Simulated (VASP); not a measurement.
Input of a VASP 6.6.1 run:

INCAR

```
PREC = Accurate
ENCUT = 520
EDIFF = 1E-7
ISMEAR = -1
SIGMA = 0.05
LREAL = Auto
LASPH = T
NELM = 100
ALGO = Normal
ISIF = 2
LWAVE = F
LCHARG = T
GGA = PS
LELF = T
LVHAR = T
NELECT = 578.0
ISYM = 0
NBANDS = 326
NCORE = 4
```

KPOINTS

```
Automatic mesh
0
Gamma
  1 1 1
  0.25 0.25 0.25
```

Contents of POSCAR:

```
Sn32HC32
1.0
   10.0679620000      0.0000000000      0.0000000000
    0.0000000000     10.0679620000      0.0000000000
    0.0000000000      0.0000000000     10.0679620000
Sn C H
32 32 1
Direct
    0.9971420000      0.9968940000      0.9986510000
    0.9978340000      0.9975800000      0.4984900000
    0.9994400000      0.4973880000      0.9985700000
    0.9974480000      0.4973940000      0.4991630000
    0.4976430000      0.9991900000      0.9985690000
    0.4976470000      0.9971900000      0.4991680000
    0.5019860000      0.5017300000      0.9945950000
    0.4979680000      0.4977170000      0.4972500000
    0.2484420000      0.2481940000      0.9989090000
    0.2479970000      0.2477430000      0.4986940000
    0.2460630000      0.7477560000      0.9987080000
    0.2484440000      0.7479480000      0.4991410000
    0.7480070000      0.2458180000      0.9987080000
    0.7482070000      0.2481870000      0.4991340000
    0.7434620000      0.7431950000      0.9941570000
    0.7480060000      0.7477570000      0.4967620000
    0.2477920000      0.9975820000      0.2485370000
    0.2484700000      0.9971860000      0.7483390000
    0.2484730000      0.4973950000      0.2481450000
    0.2465490000      0.4977160000      0.7486680000
    0.7479510000      0.9968890000      0.2478460000
    0.7478700000      0.9991900000      0.7483380000
    0.7478660000      0.4973900000      0.2501450000
    0.7439130000      0.5017150000      0.7526570000
    0.9978350000      0.2475420000      0.2485350000
    0.9974470000      0.2482090000      0.7483400000
    0.9971410000      0.7476980000      0.2478480000
    0.9994380000      0.7476160000      0.7483360000
    0.4976480000      0.2482210000      0.2481480000
    0.4979690000      0.2463040000      0.7486660000
    0.4976460000      0.7476130000      0.2501450000
    0.5020010000      0.7436330000      0.7526800000
    0.1226960000      0.1224500000      0.1233230000
    0.1228360000      0.1225710000      0.6235080000
    0.1227450000      0.6225540000      0.1246890000
    0.1230150000      0.6226810000      0.6223430000
    0.6227970000      0.1224960000      0.1246880000
    0.6229300000      0.1227670000      0.6223440000
    0.6225440000      0.6222890000      0.1297050000
    0.6232240000      0.6229750000      0.6176510000
    0.3741760000      0.3739200000      0.1224860000
    0.3731190000      0.3728610000      0.6238200000
    0.3728040000      0.8724380000      0.1233670000
    0.3741840000      0.8715310000      0.6248880000
    0.8726870000      0.3725470000      0.1233850000
    0.8718010000      0.3739120000      0.6248660000
    0.8711940000      0.8709320000      0.1218790000
    0.8726820000      0.8724360000      0.6235020000
    0.3728100000      0.1225780000      0.3735300000
    0.3716380000      0.1227610000      0.8736340000
    0.3716370000      0.6226830000      0.3737130000
    0.3669430000      0.6229680000      0.8739380000
    0.8726300000      0.1224470000      0.3733910000
    0.8739870000      0.1224970000      0.8735020000
    0.8740010000      0.6225440000      0.3734440000
    0.8790080000      0.6222810000      0.8732430000
    0.1228320000      0.3725530000      0.3735240000
    0.1230170000      0.3713840000      0.8736370000
    0.1226950000      0.8723750000      0.3733950000
    0.1227530000      0.8737370000      0.8735010000
    0.6229350000      0.3713860000      0.3737180000
    0.6232180000      0.3667010000      0.8739270000
    0.6227940000      0.8737470000      0.3734510000
    0.6225340000      0.8787620000      0.8732370000
    0.6227780000      0.6225610000      0.8735120000
```

Potentials or basis: VASP PAW PBE potentials, release 64 (Sn_d, C, H).

The run is started by

```sh
$ cat potpaw_PBE.64/Sn_d/POTCAR potpaw_PBE.64/C/POTCAR potpaw_PBE.64/H/POTCAR > POTCAR
$ mpirun -np 4 vasp_std > vasp.out
```

Question: Predict the largest force.

Answer: 0.055 eV/Å.

Forces on the atoms (eV/Å):
```
Sn  -0.005 -0.005  0.010
Sn  -0.003 -0.004 -0.002
Sn  -0.013  0.006  0.003
Sn  -0.006  0.014 -0.014
Sn   0.006 -0.012 -0.002
Sn   0.014 -0.004 -0.013
Sn  -0.013 -0.012 -0.021
Sn   0.016  0.016 -0.013
Sn  -0.008 -0.006 -0.002
Sn   0.001 -0.001  0.000
Sn   0.004  0.000  0.000
Sn  -0.004  0.000 -0.001
Sn  -0.002  0.000  0.002
Sn  -0.001 -0.006 -0.005
Sn  -0.027 -0.025 -0.015
Sn  -0.001  0.000  0.008
Sn  -0.001 -0.004 -0.006
Sn  -0.008 -0.003  0.020
Sn  -0.010  0.018 -0.004
Sn  -0.013  0.010  0.013
Sn   0.007 -0.006 -0.006
Sn  -0.001 -0.011  0.006
Sn   0.005  0.003 -0.008
Sn  -0.023 -0.006 -0.009
Sn  -0.002 -0.002 -0.006
Sn  -0.002 -0.009  0.017
Sn  -0.006  0.008 -0.002
Sn  -0.015  0.003  0.009
Sn   0.013 -0.008 -0.002
Sn   0.012 -0.015  0.014
Sn   0.002  0.000 -0.014
Sn  -0.011 -0.025 -0.011
C    0.008  0.006  0.012
C    0.009  0.009  0.006
C    0.014 -0.011  0.010
C    0.000 -0.015  0.002
C   -0.010  0.014  0.010
C   -0.015  0.001  0.002
C    0.039  0.039 -0.002
C   -0.034 -0.035 -0.013
C    0.000 -0.001 -0.008
C    0.004  0.004  0.000
C    0.011  0.009  0.014
C   -0.006 -0.015 -0.008
C    0.010  0.010  0.011
C   -0.016 -0.003 -0.008
C    0.023  0.023  0.025
C    0.011  0.010  0.008
C    0.009  0.009  0.007
C   -0.002 -0.002 -0.014
C    0.000 -0.016  0.002
C   -0.008 -0.034 -0.038
C    0.012  0.006  0.008
C    0.014  0.016 -0.014
C    0.010 -0.008  0.013
C   -0.001  0.032  0.030
C    0.009  0.010  0.007
C   -0.002 -0.003 -0.013
C    0.009  0.011  0.007
C    0.015  0.015 -0.009
C   -0.013 -0.001  0.001
C   -0.032 -0.007 -0.037
C   -0.006  0.014  0.013
C    0.034  0.001  0.032
H    0.001 -0.001  0.000
```

Caveat: the cell carries a net charge on a neutralising background, which shifts energy and pressure; the PAW data sets were made with another functional, which shifts forces and pressure a little.

Time and hardware: the PBEsol single point behind this (65 atoms in its input) took 22 min of wall time on 4 MPI ranks of virtual AMD Turin. The host was shared with other jobs.
